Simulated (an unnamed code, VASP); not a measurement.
# Cu: VASP beside the unnamed code

INCAR

```
SYSTEM = Cu
PREC = Accurate
ENCUT = 820
EDIFF = 1E-6
ISMEAR = 0
SIGMA = 0.15
LREAL = .FALSE.
LASPH = .TRUE.
NELM = 120
ALGO = Normal
ISIF = 2
LWAVE = .FALSE.
LCHARG = .FALSE.
GGA = PE
NBANDS = 16
GGA_COMPAT = .FALSE.
```

The input KPOINTS:

```
regular mesh
0
G
  28 28 28
  0 0 0
```

POSCAR

```
Cu
1.0
    0.0000000000      1.9056178346      1.9056178346
    1.9056178346      0.0000000000      1.9056178346
    1.9056178346      1.9056178346      0.0000000000
Cu
1
Direct
    0.0000000000      0.0000000000      0.0000000000
```

Input for the unnamed code:

```yaml
crystal:
  lattice:
    - [0.0, 1.9056178346, 1.9056178346]
    - [1.9056178346, 0.0, 1.9056178346]
    - [1.9056178346, 1.9056178346, 0.0]
  atoms:
    - { symbol: Cu, position: [0.0, 0.0, 0.0] }
basis:
  ecutwfc: 420
kpoints:
  mp_grid: { grid: [28, 28, 28] }
hamiltonian:
  xc: pbe
scf:
  occupations: { method: gaussian, width: 0.15 }
output:
  forces: true
  stress: true
  eigenvalues: true
  write_density: true
  write_potential: true
  elf: true
  volumetric_format: npy
```

Change from the starting cell: strain +0.050 along x and y, +0.050 along z, atoms carried along.

Alike in both runs: task single point; functional PBE; k mesh 28 × 28 × 28; occupations gaussian, width 0.15 eV; no spin polarisation.

|  | VASP | unnamed code |
| --- | --- | --- |
| version | VASP 6.6.1 | unnamed code |
| potentials or method | VASP PAW PBE potentials, release 64 (Cu_sv_GW) | scalar-relativistic, plane waves, PAW |
| plane-wave cutoff (eV) | 820 | 420 |
| valence electrons in the cell | 19 | 19 |

The unnamed code gave:

```
gap on the k mesh at the Fermi level (eV) : none
pressure (GPa)                            : -14.3
```

Which values does VASP return?

gap on the k mesh at the Fermi level (eV): none; pressure (GPa): -14.6.

A gap of «none» marks a metal or a gap that the smearing closes. The functional is the same, so the differences come from potentials, cutoffs and numerics.

How long it took:

- unnamed code: 3.8 s of wall time on 2 threads of an Arm Neoverse V2, started by `dft run input.yaml --threads 2 --pin off --max-ram 5120MiB --backend cpu --events-out ev --progress --plain --runs-dir out`.

Each time is that of a single run on a shared host, so it is rough. A time includes anything else that the run computed. The unnamed code was a development build.
